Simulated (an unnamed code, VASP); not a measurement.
# MgSe in VASP and in the unnamed code

```
CELL_PARAMETERS angstrom
0.00000 2.96800 2.96800
2.96800 0.00000 2.96800
2.96800 2.96800 0.00000
ATOMIC_POSITIONS crystal
Mg 0.00000 0.00000 0.00000
Se 0.75000 0.75000 0.75000
```

Alike in both runs: functional PBEsol; k mesh 8 × 8 × 8; occupations gaussian, width 0.02 eV; no spin polarisation.

The unnamed code relaxed the structure, and its values are those at the end. VASP's run is a single point on that final structure, the one shown.

```csv
,VASP,unnamed code
version,VASP 6.6.1,unnamed code
potentials or method,"VASP PAW PBE potentials, release 64 (Mg, Se), cutoff 600 eV","scalar-relativistic, plane waves, PAW"
valence electrons in the cell,8,26
```

|  | VASP | unnamed code | unnamed code less VASP |
| --- | --- | --- | --- |
| gap on the k mesh at the Fermi level (eV) | 2.52 | 2.52 | -0.003 |
| least direct gap on the mesh (eV) | 2.52 | 2.52 | -0.003 |
| pressure (GPa) | 0.0 | 0.0 | 0.00 |

VASP's potentials were made for PBE, not for PBEsol. With one functional, cell and mesh, what is left measures potentials, basis and numerics. VASP's potentials hold 8 valence electrons a cell and the unnamed code's 26, so a difference there can come from the potentials and not from the codes.

Time and hardware:

|  | VASP | unnamed code |
| --- | --- | --- |
| wall time | not given | 9.2 s |
| run on | 1 core | 1 thread |
| processor | AMD EPYC 7R43 (Zen 3) | Arm Neoverse V2 |
| launch command | `mpirun -np 1 vasp_std > vasp.out` | `dft run input.yaml --threads 1 --pin off --max-ram 2560MiB --backend cpu --events-out ev --progress --plain --runs-dir out` |

Each time is that of a single run on a host shared with other jobs, which can slow it. The unnamed code's time covers its whole relaxation, of 4 steps. The unnamed code was a development build.
